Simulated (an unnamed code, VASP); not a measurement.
# ZrNbGe2: VASP beside the unnamed code

File INCAR:

```
SYSTEM = ZrNbGe2
PREC = Accurate
ENCUT = 600
EDIFF = 1E-6
ISMEAR = 0
SIGMA = 0.1
LREAL = .FALSE.
LASPH = .TRUE.
NELM = 80
ALGO = Normal
ISIF = 3
LWAVE = .FALSE.
LCHARG = .FALSE.
GGA = PE
IBRION = 2
NSW = 90
EDIFFG = -0.04
```

KPOINTS

```
Automatic mesh
0
G
  4 4 4
  0 0 0
```

Contents of POSCAR:

```
ZrNbGe2
1.0
   -2.7374936100      2.7374936100      2.9010979500
    2.7374936100     -2.7374936100      2.9010979500
    2.7374936100      2.7374936100     -2.9010979500
Zr Nb Ge
1 1 2
Direct
    0.5000000000      0.5000000000      0.0000000000
    0.0000000000      0.0000000000      0.0000000000
    0.7500000000      0.2500000000      0.5000000000
    0.2500000000      0.7500000000      0.5000000000
```

Input for the unnamed code:

```yaml
crystal:
  lattice:
    - [-2.73749361, 2.73749361, 2.90109795]
    - [2.73749361, -2.73749361, 2.90109795]
    - [2.73749361, 2.73749361, -2.90109795]
  atoms:
    - { symbol: Zr, position: [0.5, 0.5, 0.0] }
    - { symbol: Nb, position: [0.0, 0.0, 0.0] }
    - { symbol: Ge, position: [0.75, 0.25, 0.5] }
    - { symbol: Ge, position: [0.25, 0.75, 0.5] }
basis:
  ecutwfc: 420
kpoints:
  mp_grid: { grid: [4, 4, 4] }
hamiltonian:
  xc: pbe
scf:
  occupations: { method: gaussian, width: 0.1 }
  lower_state_search: "off"
output:
  forces: true
  stress: true
  eigenvalues: true
relax:
  adjacent_minimum: "off"
  f_tol: 0.04
  max_steps: 70
  cell: { stress_tol: 0.4 }
```

Alike in both runs: task relaxation of cell and atoms; functional PBE; k mesh 4 × 4 × 4; occupations gaussian, width 0.1 eV; no spin polarisation.

```csv
,VASP,unnamed code
version,VASP 6.6.1,unnamed code
potentials or method,"VASP PAW PBE potentials, release 64 (Zr_sv, Nb_sv, Ge_d), cutoff 600 eV","scalar-relativistic, plane waves, PAW"
valence electrons in the cell,53,53
```

```csv
,VASP,unnamed code,unnamed code less VASP
"gap on the k mesh at the Fermi level, each at its own relaxed structure (eV)",none,none,-
relaxed volume (Å³/atom),17.81,17.81,+0.002
relaxed cell length with the largest relative difference (Å),4.554,4.554,+0.0001
```

A gap of «none» marks a metal or a gap that the smearing closes.

The k mesh is coarse, so the values compare programs but aren't converged. Noted on VASP's run: the volume moved by over 15 %.

Time and hardware:

|  | VASP | unnamed code |
| --- | --- | --- |
| wall time | not given | 34 s |
| run on | 1 core | 1 thread |
| processor | Intel Xeon 8259CL | Intel Xeon at 2.5 GHz (Skylake/Cascade Lake) |
| launch command | `mpirun -np 1 vasp_std > vasp.out` | `dft run input.yaml --threads 1 --pin off --max-ram 2560MiB --backend cpu --events-out ev --progress --plain --runs-dir out` |

Each time is that of a single run on a host shared with other jobs, which can slow it. The unnamed code's time covers its whole relaxation, of 6 steps. The unnamed code was a development build.
